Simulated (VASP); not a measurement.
Here is a VASP 6.6.1 calculation.

The input INCAR:

```
PREC = Accurate ; ENCUT = 520
EDIFF = 1E-6 ; ISMEAR = -1
SIGMA = 0.02 ; LREAL = F
LASPH = T ; NELM = 100
ALGO = Normal ; ISIF = 2
LWAVE = F ; LCHARG = F
GGA = PE ; IBRION = 2
NSW = 80 ; EDIFFG = -0.02
KPAR = 4
```

The input KPOINTS:

```
Automatic mesh
0
Gamma
  6 6 6
```

The input POSCAR:

```
VBiO4
1.0
   -2.5735000000      2.5735000000      5.8608000000
    2.5735000000     -2.5735000000      5.8608000000
    2.5735000000      2.5735000000     -5.8608000000
V Bi O
2 2 8
Direct
    0.7500000000      0.2500000000      0.5000000000
    0.0000000000      0.0000000000      0.0000000000
    0.2500000000      0.7500000000      0.5000000000
    0.5000000000      0.5000000000      0.0000000000
    0.0769000000      0.4659000000      0.8860000000
    0.2159000000      0.8299000000      0.8890000000
    0.5799000000      0.1909000000      0.1140000000
    0.9409000000      0.3269000000      0.1110000000
    0.6731000000      0.7841000000      0.6140000000
    0.5341000000      0.4201000000      0.6110000000
    0.1701000000      0.0591000000      0.3860000000
    0.8091000000      0.9231000000      0.3890000000
```

Potentials or basis: VASP PAW PBE potentials, release 64 (V_sv, Bi_d, O).

Run with:

```console
$ cat potpaw_PBE.64/V_sv/POTCAR potpaw_PBE.64/Bi_d/POTCAR potpaw_PBE.64/O/POTCAR > POTCAR
$ mpirun -np 4 vasp_std > vasp.out
```

(1) Predict the band gap on the k mesh.

(2) Estimate the energy gained by relaxing.

Answers

(1) 2.16 eV (least direct gap 2.24 eV).

(2) 1.4 meV/atom.

Caveat: spin-orbit coupling is left out, which moves the levels of the heavy elements.

Timing: the PBE relaxation behind this (12 atoms in its input) took 9.8 min on 4 MPI ranks of Intel Xeon Platinum 8259CL (Skylake/Cascade Lake). The host was shared with other jobs, which can slow a run.
